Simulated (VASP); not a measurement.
## CuI: relaxation of cell and atoms with PBE

Crystal: CuI.

```
CELL_PARAMETERS angstrom
4.38238 0.00000 0.00000
-2.19119 3.79525 0.00000
0.00000 0.00000 8.20078
ATOMIC_POSITIONS crystal
Cu 0.33333 0.66667 0.25000
Cu 0.66667 0.33333 0.75000
I 0.33333 0.66667 0.75000
I 0.66667 0.33333 0.25000
```

```
Program                : VASP 6.6.1
Task                   : relaxation of cell and atoms
Functional             : PBE
Potentials or basis    : VASP PAW PBE potentials, release 64 (Cu, I)
Cutoff                 : 600 eV
k mesh                 : 6 × 6 × 4
Occupations            : gaussian, width 0.02 eV
Spin                   : no spin polarisation
Dipole correction      : no
Further INCAR settings : ALGO = Normal; EDIFF = 1e-07; IBRION = 2; EDIFFG = -0.01; NSW = 100; ISIF = 3
```

```json
{
  "Relaxed volume": "34.24 Å³/atom",
  "Relaxed cell": "a = 4.390 Å, b = 4.390 Å, c = 8.203 Å, α = 90.00°, β = 90.00°, γ = 120.00°",
  "Space group after relaxing (to 0.1 Å)": "P6_3/mmc (No. 194)",
  "Energy gained by relaxing": "0.1 meV/atom",
  "Ionic steps": "3",
  "Pressure after relaxing": "0.0 GPa",
  "Band gap on the k mesh": "1.16 eV"
}
```

The path:
```tsv
step	energy change (eV)	largest force (eV/Å)	pressure (GPa)	volume (Å³)
1	0.0000	0.0000	0.22	136.40
2	-0.0003	0.0000	-0.07	137.32
3	-0.0004	0.0000	0.00	136.94
```

Final structure:
```cif
data_structure
_symmetry_space_group_name_H-M 'P 1'
_symmetry_Int_Tables_number 1
_cell_length_a 4.3905
_cell_length_b 4.3905
_cell_length_c 8.2033
_cell_angle_alpha 90.000
_cell_angle_beta 90.000
_cell_angle_gamma 120.000
_cell_volume 136.94
loop_
_atom_site_label
_atom_site_type_symbol
_atom_site_fract_x
_atom_site_fract_y
_atom_site_fract_z
_atom_site_occupancy
Cu1 Cu 0.33333 0.66667 0.25000 1
Cu2 Cu 0.66667 0.33333 0.75000 1
I1 I 0.33333 0.66667 0.75000 1
I2 I 0.66667 0.33333 0.25000 1
```

Levels at points of the mesh, in eV from the valence-band top:
```tsv
k point	band 15	band 16	band 17	band 18	band 19	band 20	band 21	band 22
(0.00, 0.00, 0.00)	-0.10	-0.10	0.00	0.00	1.16	1.50	5.12	5.12
(0.50, 0.00, 0.00)	-1.37	-1.29	-1.15	-0.88	2.65	2.94	3.55	4.59
(0.00, 0.00, 0.50)	-0.05	-0.05	-0.05	-0.05	1.55	1.55	5.23	5.23
(0.50, 0.00, 0.50)	-1.33	-1.33	-0.93	-0.93	2.80	2.80	3.46	3.46
```

Run time: 5.1 min on 1 thread of Oxide Virtual Turin-like Processor, on a shared host, peak memory 0.31 GiB.

Caveat: spin-orbit coupling is left out, which moves the levels of the heavy elements. A k mesh can miss the band edges.
